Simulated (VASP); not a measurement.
# C (P6_3/mmc) in VASP: notebook

The runs below take C through electric field gradients, with LDA.

Everything below comes from runs of VASP 6.6.1. Logs are shortened: lines on timing, memory, paths and dates and some standing lists are left out, and cuts for length are marked.

### 1 The cell of the first run

It takes space group P6_3/mmc (No. 194, hexagonal). Conventional cell: a = 2.158 Å, b = 2.158 Å, c = 3.588 Å, α = 90.00°, β = 90.00°, γ = 120.00°. C (site symmetry -6m2) has 12 C at 2.16 to 2.18 Å within 2.9 Å.

### 2 Electric field gradients, LDA (7.24 Å³/atom)

Input file INCAR:

```
SYSTEM = C
  ALGO = Normal
  EDIFF = 1E-8
  ENCUT = 520
  GGA_COMPAT = .False.
  ISIF = 2
  ISMEAR = -1
  LASPH = .True.
  LCHARG = .False.
  LEFG = .True.
  LREAL = .False.
  LWAVE = .False.
  NBANDS = 11
  NELM = 120
  PREC = Accurate
  SIGMA = 0.03
```

Input file KPOINTS:

```
k-points
0
Gamma
  17 17 9
  0 0 0
```

Input file POSCAR:

```
C
1.0
    2.1582325655      0.0000000000      0.0000000000
   -1.0791162828      1.8690842290      0.0000000000
    0.0000000000      0.0000000000      3.5880860547
C
2
Direct
    0.3333333333      0.6666666667      0.2500000000
    0.6666666667      0.3333333333      0.7500000000
```

Potentials or basis: VASP PAW LDA potentials, release 64 (C).

Started as:

```
> cat potpaw_LDA.64/C/POTCAR > POTCAR
> mpirun -np 1 vasp_std > vasp.out
```

OUTCAR:

```text
SYSTEM = C
   EDIFF = 1E-8
   ENCUT = 520
   ISIF = 2
   ISMEAR = -1
   LASPH = .True.
   LREAL = .False.
   NELM = 120
   PREC = Accurate

 ion  position               nearest neighbor table
   1  0.333  0.667  0.250-
   2  0.667  0.333  0.750-

  LATTYP: Found a hexagonal cell.
 ALAT       =     2.1582325655
 C/A-ratio  =     1.6625113123

  Lattice vectors:

 A1 = (   2.1582325655,   0.0000000000,   0.0000000000)
 A2 = (  -1.0791162828,   1.8690842290,   0.0000000000)
 A3 = (   0.0000000000,   0.0000000000,   3.5880860547)

Analysis of symmetry for initial positions (statically):
=====================================================================
 Subroutine PRICEL returns:
 Original cell was already a primitive cell.

 Routine SETGRP: Setting up the symmetry group for a
 hexagonal supercell.

 Subroutine GETGRP returns: Found 24 space group operations
 (whereof 12 operations were pure point group operations)
 out of a pool of 24 trial point group operations.

The static configuration has the point symmetry D_3d.
 The point group associated with its full space group is D_6h.

Analysis of symmetry for dynamics (positions and initial velocities):
=====================================================================
 Subroutine PRICEL returns:
 Original cell was already a primitive cell.

 Routine SETGRP: Setting up the symmetry group for a
 hexagonal supercell.

 Subroutine GETGRP returns: Found 24 space group operations
 (whereof 12 operations were pure point group operations)
 out of a pool of 24 trial point group operations.

The dynamic configuration has the point symmetry D_3d.
 The point group associated with its full space group is D_6h.

 Subroutine INISYM returns: Found 24 space group operations
 (whereof 12 operations are pure point group operations),
 and found     1 'primitive' translations

----------------------------------------------------------------------------------------

                                     Primitive cell

  volume of cell :      14.4740

  direct lattice vectors                    reciprocal lattice vectors
     2.158232566  0.000000000  0.000000000     0.463342096  0.267510684  0.000000000
    -1.079116283  1.869084229  0.000000000     0.000000000  0.535021367  0.000000000
     0.000000000  0.000000000  3.588086055     0.000000000  0.000000000  0.278700116

  length of vectors
[... 133 lines left out ...]
 fundamental gap:      0.0305006949
 Fermi energy:         7.6331146499

 k-point     1 :       0.0000    0.0000    0.0000
  band No.  band energies     occupation
      1     -11.0262      2.00000
      2      -1.8901      2.00000
      3      -1.0992      2.00000
      4      14.1334      0.00000
      5      14.1334      0.00000
      6      15.4258      0.00000
      7      15.7278      0.00000
      8      15.7278      0.00000
      9      32.5054      0.00000
     10      36.0830      0.00000
     11      36.7403      0.00000
[... 309 lines left out ...]
 k-point    24 :       0.1765    0.1765    0.0000
  band No.  band energies     occupation
      1      -7.6923      2.00000
      2       0.8949      2.00000
      3       2.2094      2.00000
      4       6.9010      2.00000
      5       8.2061      0.00000
      6      12.3630      0.00000
      7      13.0150      0.00000
      8      13.4713      0.00000
      9      27.3187      0.00000
     10      29.4574      0.00000
     11      31.9017      0.00000

 [... further k-points ...]

------------------------ aborting loop because EDIFF is reached ----------------------------------------

  FORCE on cell =-STRESS in cart. coord.  units (eV):
  Direction    XX          YY          ZZ          XY          YZ          ZX
  --------------------------------------------------------------------------------------
  -------------------------------------------------------------------------------------
  Total       -1.4513373     -1.4513373     -1.4482427      0.0000000      0.0000000      0.0000000
  in kB     -160.6530509   -160.6530509   -160.3104973      0.0000000      0.0000000      0.0000000
  external PRESSURE =    -160.5388664 kB  Pullay stress =       0.0000000 kB

 VOLUME and BASIS-vectors are now :
 -----------------------------------------------------------------------------
  energy-cutoff  :      520.00
  volume of cell :       14.47
      direct lattice vectors                 reciprocal lattice vectors
     2.158232566  0.000000000  0.000000000     0.463342096  0.267510684  0.000000000
    -1.079116283  1.869084229  0.000000000     0.000000000  0.535021367  0.000000000
     0.000000000  0.000000000  3.588086055     0.000000000  0.000000000  0.278700116

 POSITION                                       TOTAL-FORCE (eV/Angst)
 -----------------------------------------------------------------------------------
     -0.00000      1.24606      0.89702        -0.000000      0.000000      0.000000
      1.07912      0.62303      2.69106         0.000000     -0.000000      0.000000
 -----------------------------------------------------------------------------------
    total drift:                                0.000000     -0.000000      0.000000

  FREE ENERGIE OF THE ION-ELECTRON SYSTEM (eV)
  ---------------------------------------------------
  free  energy   TOTEN  =       -11.1769940663 eV

  energy  without entropy=      -11.1752848997  energy(sigma->0) =      -11.17613948

 Electric field gradients (V/A^2)
---------------------------------------------------------------------
 ion       V_xx      V_yy      V_zz      V_xy      V_xz      V_yz
---------------------------------------------------------------------
   1       0.662     0.662    -1.324    -0.000     0.000    -0.000
   2       0.662     0.662    -1.324    -0.000    -0.000     0.000
---------------------------------------------------------------------

 Electric field gradients after diagonalization (V/A^2)
 (convention: |V_zz| > |V_xx| > |V_yy|)
----------------------------------------------------------------------
 ion       V_xx      V_yy      V_zz     asymmetry (V_yy - V_xx)/ V_zz
----------------------------------------------------------------------
   1       0.662     0.662    -1.324       0.000
   2       0.662     0.662    -1.324       0.000
----------------------------------------------------------------------

           NMR quadrupolar parameters

 Cq : quadrupolar parameter    Cq=e*Q*V_zz/h
 eta: asymmetry parameters     (V_yy - V_xx)/ V_zz
 Q  : nuclear electric quadrupole moment in mb (millibarn)
----------------------------------------------------------------------
 ion       Cq(MHz)       eta       Q (mb)
----------------------------------------------------------------------
   1      -0.003       0.000       1.000
   2      -0.003       0.000       1.000
----------------------------------------------------------------------
```

OSZICAR:

```text
N       E                     dE             d eps       ncg     rms          rms(c)
DAV:   1     0.479769263985E+01    0.47977E+01   -0.42902E+03  3710   0.671E+02
DAV:   2    -0.108062243349E+02   -0.15604E+02   -0.14938E+02  5013   0.104E+02
DAV:   3    -0.111793229370E+02   -0.37310E+00   -0.36932E+00  4425   0.125E+01
DAV:   4    -0.111804820602E+02   -0.11591E-02   -0.11590E-02  4158   0.762E-01
DAV:   5    -0.111804836714E+02   -0.16112E-05   -0.16113E-05  4386   0.287E-02    0.119E+00
DAV:   6    -0.111775466484E+02    0.29370E-02   -0.28190E-03  4227   0.340E-01    0.670E-01
DAV:   7    -0.111769851722E+02    0.56148E-03   -0.36296E-03  4170   0.393E-01    0.541E-02
DAV:   8    -0.111769940714E+02   -0.88992E-05   -0.76452E-05  4371   0.668E-02    0.532E-03
DAV:   9    -0.111769940624E+02    0.90205E-08   -0.34742E-07  4284   0.488E-03    0.338E-03
DAV:  10    -0.111769940663E+02   -0.38922E-08   -0.43673E-08  4347   0.155E-03
   1 F= -.11176994E+02 E0= -.11176139E+02  d E =-.170917E-02
```

It took 14 s on 1 thread of Intel Xeon 8481C, shared host; peak memory 0.13 GiB.

Results:

- Free energy: -11.1770 eV
- Pressure: -16.1 GPa
- Band gap on the k mesh: zero (bands 4 and 5 overlap by 10.27 eV)
- Largest electric field gradient by atom: C -1.3 V/Å²

Electric field gradients, principal values (V/Å²):
```tsv
atom	least	middle	greatest (by size)
1 C	0.662	0.662	-1.324
2 C	0.662	0.662	-1.324
```

Caveat: the cell stands under tension; without QUAD_EFG the Cq values of the log hold for a quadrupole moment of 1 mb, not for the nuclei.

### 3 Electric field gradients, LDA

This run uses another cell than the first one, of 6.96 Å³/atom.

Input file INCAR:

```
SYSTEM = C
ALGO = Normal ; EDIFF = 1E-8
ENCUT = 520 ; GGA_COMPAT = .False.
ISIF = 2 ; ISMEAR = -1
LASPH = .True. ; LCHARG = .False.
LEFG = .True. ; LREAL = .False.
LWAVE = .False. ; NBANDS = 11
NELM = 120 ; PREC = Accurate
SIGMA = 0.03
```

KPOINTS is that of step 2.

Input file POSCAR:

```
C
1.0
    2.1302003983      0.0000000000      0.0000000000
   -1.0651001991      1.8448076601      0.0000000000
    0.0000000000      0.0000000000      3.5414822596
C
2
Direct
    0.3333333333      0.6666666667      0.2500000000
    0.6666666667      0.3333333333      0.7500000000
```

Potentials or basis: VASP PAW LDA potentials, release 64 (C).

Started as:

```
> cat potpaw_LDA.64/C/POTCAR > POTCAR
> mpirun -np 1 vasp_std > vasp.out
```

OUTCAR:

```text
SYSTEM = C
   EDIFF = 1E-8
   ENCUT = 520
   ISIF = 2
   ISMEAR = -1
   LASPH = .True.
   LREAL = .False.
   NELM = 120
   PREC = Accurate

 ion  position               nearest neighbor table
   1  0.333  0.667  0.250-
   2  0.667  0.333  0.750-

  LATTYP: Found a hexagonal cell.
 ALAT       =     2.1302003983
 C/A-ratio  =     1.6625113123

  Lattice vectors:

 A1 = (   2.1302003983,   0.0000000000,   0.0000000000)
 A2 = (  -1.0651001991,   1.8448076601,   0.0000000000)
 A3 = (   0.0000000000,   0.0000000000,   3.5414822596)

Analysis of symmetry for initial positions (statically):
=====================================================================
 Subroutine PRICEL returns:
 Original cell was already a primitive cell.

 Routine SETGRP: Setting up the symmetry group for a
 hexagonal supercell.

 Subroutine GETGRP returns: Found 24 space group operations
 (whereof 12 operations were pure point group operations)
 out of a pool of 24 trial point group operations.

The static configuration has the point symmetry D_3d.
 The point group associated with its full space group is D_6h.

Analysis of symmetry for dynamics (positions and initial velocities):
=====================================================================
 Subroutine PRICEL returns:
 Original cell was already a primitive cell.

 Routine SETGRP: Setting up the symmetry group for a
 hexagonal supercell.

 Subroutine GETGRP returns: Found 24 space group operations
 (whereof 12 operations were pure point group operations)
 out of a pool of 24 trial point group operations.

The dynamic configuration has the point symmetry D_3d.
 The point group associated with its full space group is D_6h.

 Subroutine INISYM returns: Found 24 space group operations
 (whereof 12 operations are pure point group operations),
 and found     1 'primitive' translations

----------------------------------------------------------------------------------------

                                     Primitive cell

  volume of cell :      13.9174

  direct lattice vectors                    reciprocal lattice vectors
     2.130200398  0.000000000  0.000000000     0.469439401  0.271030965  0.000000000
    -1.065100199  1.844807660  0.000000000     0.000000000  0.542061930  0.000000000
     0.000000000  0.000000000  3.541482260     0.000000000  0.000000000  0.282367643

  length of vectors
     2.130200398  2.130200398  3.541482260     0.542061930  0.542061930  0.282367643

  position of ions in fractional coordinates (direct lattice)
     0.333333333  0.666666667  0.250000000
     0.666666667  0.333333333  0.750000000

  ion indices of the primitive-cell ions
   primitive index   ion index
                 1           1
                 2           2

----------------------------------------------------------------------------------------

 KPOINTS: k-points

Automatic generation of k-mesh.
 Grid dimensions read from file:
 generate k-points for:   17   17    9

 Generating k-lattice:

  Cartesian coordinates                     Fractional coordinates (reciprocal lattice)
[... 78 lines left out ...]
   IMIX   =      4    mixing-type and parameters
     AMIX     =   0.40;   BMIX     =  1.00
     AMIX_MAG =   1.60;   BMIX_MAG =  1.00
  volume/ion in A,a.u.               =       6.96        46.96
  Fermi-wavevector in a.u.,A,eV,Ry     =   1.361192  2.572279 25.209456  1.852843
  Thomas-Fermi vector in A             =   2.487789
   LORBIT       =      0    0 simple, 1 ext, 2 COOP (PROOUT), +10 PAW based schemes
   GGA     = CA    functional components
   LHFCALC =     F    Hartree Fock is set to
   AEXX    =    0.0000 exact exchange contribution
   IVDW    =     0    specifies the selected vdW correction
   LEPSILON=     F    determine dielectric tensor
   LRPA    =     F    only Hartree local field effects (RPA)
 non-spin polarized calculation
  energy-cutoff  :      520.00
  volume of cell :       13.92
 maximum number of plane-waves:       386
 NGX is ok and might be reduce to    16

 number of electron       8.0000000 magnetization

 Free energy of the ion-electron system (eV)
  ---------------------------------------------------
  ext. energy  EPLUGINS =         0.00000000
  ---------------------------------------------------
  free energy    TOTEN  =       -11.22358723 eV

  energy without entropy =      -11.22224905  energy(sigma->0) =      -11.22291814

 E-fermi :   8.1748     XC(G=0): -13.0414

 val. band max:        8.1044013719   @ k =   0.2353   0.2353   0.4444
 cond. band min:       8.1864067347   @ k =   0.3529   0.1765   0.4444
 fundamental gap:      0.0820053628
 Fermi energy:         8.1747822602

 k-point     1 :       0.0000    0.0000    0.0000
  band No.  band energies     occupation
      1     -11.0041      2.00000
      2      -1.4831      2.00000
      3      -0.9497      2.00000
      4      14.9159      0.00000
      5      14.9159      0.00000
      6      16.2707      0.00000
      7      16.5854      0.00000
      8      16.5854      0.00000
      9      33.7302      0.00000
     10      37.1271      0.00000
     11      37.7956      0.00000
[... 309 lines left out ...]
 k-point    24 :       0.1765    0.1765    0.0000
  band No.  band energies     occupation
      1      -7.5805      2.00000
      2       1.3658      2.00000
      3       2.4695      2.00000
      4       7.4608      2.00000
      5       8.7404      0.00000
      6      13.1340      0.00000
      7      13.7564      0.00000
      8      14.2120      0.00000
      9      28.1607      0.00000
     10      30.4170      0.00000
     11      32.9369      0.00000

 [... further k-points ...]

------------------------ aborting loop because EDIFF is reached ----------------------------------------

  FORCE on cell =-STRESS in cart. coord.  units (eV):
  Direction    XX          YY          ZZ          XY          YZ          ZX
  --------------------------------------------------------------------------------------
  -------------------------------------------------------------------------------------
  Total       -0.9529953     -0.9529953     -0.9120229     -0.0000000     -0.0000000      0.0000000
  in kB     -109.7096193   -109.7096193   -104.9928450     -0.0000000     -0.0000000      0.0000000
  external PRESSURE =    -108.1373612 kB  Pullay stress =       0.0000000 kB

 VOLUME and BASIS-vectors are now :
 -----------------------------------------------------------------------------
  energy-cutoff  :      520.00
  volume of cell :       13.92
      direct lattice vectors                 reciprocal lattice vectors
     2.130200398  0.000000000  0.000000000     0.469439401  0.271030965  0.000000000
    -1.065100199  1.844807660  0.000000000     0.000000000  0.542061930  0.000000000
     0.000000000  0.000000000  3.541482260     0.000000000  0.000000000  0.282367643

 POSITION                                       TOTAL-FORCE (eV/Angst)
 -----------------------------------------------------------------------------------
     -0.00000      1.22987      0.88537         0.000000      0.000000      0.000000
      1.06510      0.61494      2.65611        -0.000000      0.000000      0.000000
 -----------------------------------------------------------------------------------
    total drift:                               -0.000000      0.000000     -0.000000

  FREE ENERGIE OF THE ION-ELECTRON SYSTEM (eV)
  ---------------------------------------------------
  free  energy   TOTEN  =       -11.2235872340 eV

  energy  without entropy=      -11.2222490476  energy(sigma->0) =      -11.22291814

 Electric field gradients (V/A^2)
---------------------------------------------------------------------
 ion       V_xx      V_yy      V_zz      V_xy      V_xz      V_yz
---------------------------------------------------------------------
   1       0.671     0.671    -1.342     0.000     0.000    -0.000
   2       0.671     0.671    -1.342     0.000    -0.000     0.000
---------------------------------------------------------------------

 Electric field gradients after diagonalization (V/A^2)
 (convention: |V_zz| > |V_xx| > |V_yy|)
----------------------------------------------------------------------
 ion       V_xx      V_yy      V_zz     asymmetry (V_yy - V_xx)/ V_zz
----------------------------------------------------------------------
   1       0.671     0.671    -1.342       0.000
   2       0.671     0.671    -1.342       0.000
----------------------------------------------------------------------

           NMR quadrupolar parameters

 Cq : quadrupolar parameter    Cq=e*Q*V_zz/h
 eta: asymmetry parameters     (V_yy - V_xx)/ V_zz
 Q  : nuclear electric quadrupole moment in mb (millibarn)
----------------------------------------------------------------------
 ion       Cq(MHz)       eta       Q (mb)
----------------------------------------------------------------------
   1      -0.003       0.000       1.000
   2      -0.003       0.000       1.000
----------------------------------------------------------------------
```

stdout:

```text
POSCAR found type information on POSCAR C
 POSCAR found :  1 types and       2 ions
 scaLAPACK will be used
 LDA part: xc-table for (Slater(with rela. corr.)+CA(PZ))
 , standard interpolation
 POSCAR, INCAR and KPOINTS ok, starting setup
 FFT: planning ... GRIDC
 FFT: planning ... GRID_SOFT
 FFT: planning ... GRID
 WAVECAR not read
 entering main loop
ion   1

ion   2
```

It took 12 s on 1 thread of Intel Xeon 8481C, shared host; peak memory 0.13 GiB.

Results:

| Property | Result |
| --- | --- |
| Free energy | -11.2236 eV |
| Pressure | -10.8 GPa |
| Band gap on the k mesh | zero (bands 4 and 5 overlap by 10.65 eV) |
| Largest electric field gradient by atom | C -1.3 V/Å² |

Levels at points of the mesh, in eV from the Fermi level:
```tsv
k point	band 1	band 2	band 3	band 4	band 5	band 6	band 7	band 8
(0.00, 0.00, 0.00)	-19.18	-9.66	-9.12	6.74	6.74	8.10	8.41	8.41
```

Electric field gradients, principal values (V/Å²):
```tsv
atom	least	middle	greatest (by size)
1 C	0.671	0.671	-1.342
2 C	0.671	0.671	-1.342
```

Caveat: the cell stands under tension; without QUAD_EFG the Cq values of the log hold for a quadrupole moment of 1 mb, not for the nuclei.

The gap in the log of VASP goes by the Fermi energy; the results here count the filled bands.